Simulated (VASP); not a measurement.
Here is a VASP 6.6.1 calculation.

Contents of INCAR:

```
PREC = Accurate
ENCUT = 520
EDIFF = 1E-6
ISMEAR = 0
SIGMA = 0.1
LREAL = False
LASPH = True
NELM = 80
ALGO = Normal
ISIF = 2
LWAVE = False
LCHARG = True
GGA = PS
LELF = True
LVHAR = True
NBANDS = 16
```

KPOINTS

```
Automatic mesh
0
Gamma
  1 1 1
```

The input POSCAR:

```
ZrS
1.0
    0.0023080796      2.5902278765      2.5784757875
    2.5712696779      0.0047062676      2.5760775994
    2.6034255351      2.6199855458     -0.0274495897
Zr S
1 1
Direct
   -0.0346920541      0.0104428030     -0.0023085666
    0.5223744442      0.4693739948      0.4883330470
```

Potentials or basis: VASP PAW PBE potentials, release 64 (Zr_sv, S).

Launch:

```console
$ cat potpaw_PBE.64/Zr_sv/POTCAR potpaw_PBE.64/S/POTCAR > POTCAR
$ mpirun -np 1 vasp_gam > vasp.out
```

Question: What does it give for the largest force?

Answer: 15.620 eV/Å.

Question: Predict the pressure.

Answer: 54.4 GPa.

Stress tensor (GPa, compression positive):
```
 62.34  19.72  -9.55
 19.72  62.83 -10.35
 -9.55 -10.35  38.17
```

Caveat: the k points lie up to 2.11 Å⁻¹ apart; the PAW data sets were made with another functional, which shifts forces and pressure a little.

Cost: the PBEsol single point behind this (2 atoms in its input) took 5 s of wall time on one MPI rank of Intel Xeon 6975P-C. The host was shared with other jobs, which can slow a run.
